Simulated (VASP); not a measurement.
BaTiO3, 5 atoms in the cell. The structure is tetragonal, space group P4mm (No. 99). Conventional cell: a = 4.000 Å, b = 4.000 Å, c = 4.018 Å, α = 90.00°, β = 90.00°, γ = 90.00°. Within 3.7 Å of Ba (site symmetry 4mm) lie 12 O at 2.79 to 2.88 Å and 8 Ti at 3.45 to 3.49 Å. Ti (site symmetry 4mm) has 6 O at 1.89 to 2.13 Å within 2.5 Å. Within 2.5 Å of O (site symmetry 4mm) lie 2 Ti at 1.89 to 2.13 Å. Within 2.9 Å of O (site symmetry 2mm) lie 2 Ti at 2.00 Å and 4 Ba at 2.79 to 2.88 Å and 8 O at 2.83 to 2.84 Å. 

* Program: VASP 6.6.1
* Task: electric field gradients
* Functional: PBE
* Potentials or basis: VASP PAW PBE potentials, release 64 (Ba_sv, Ti_sv, O)
* Cutoff: 520 eV
* k mesh: 6 × 6 × 6
* Occupations: fermi-dirac, width 0.02 eV
* Spin: no spin polarisation
* Dipole correction: no
* Further INCAR settings: ALGO = Normal; EDIFF = 1e-08; NBANDS = 28

Potentials or basis: VASP PAW PBE potentials, release 64 (Ba_sv, Ti_sv, O).

Launch:

```sh
$ cat potpaw_PBE.64/Ba_sv/POTCAR potpaw_PBE.64/Ti_sv/POTCAR potpaw_PBE.64/O/POTCAR > POTCAR
$ mpirun -np 1 vasp_std > vasp.out
```

Hardware: 1 thread of Intel(R) Xeon(R) Processor (Emerald Rapids) (shared host).

Q: Estimate the wall time of this run.

A: Run time: 110 s on 1 thread of Intel(R) Xeon(R) Processor (Emerald Rapids), with other jobs on the host, peak memory 0.22 GiB. Counts: scf iterations 19, k points 40.
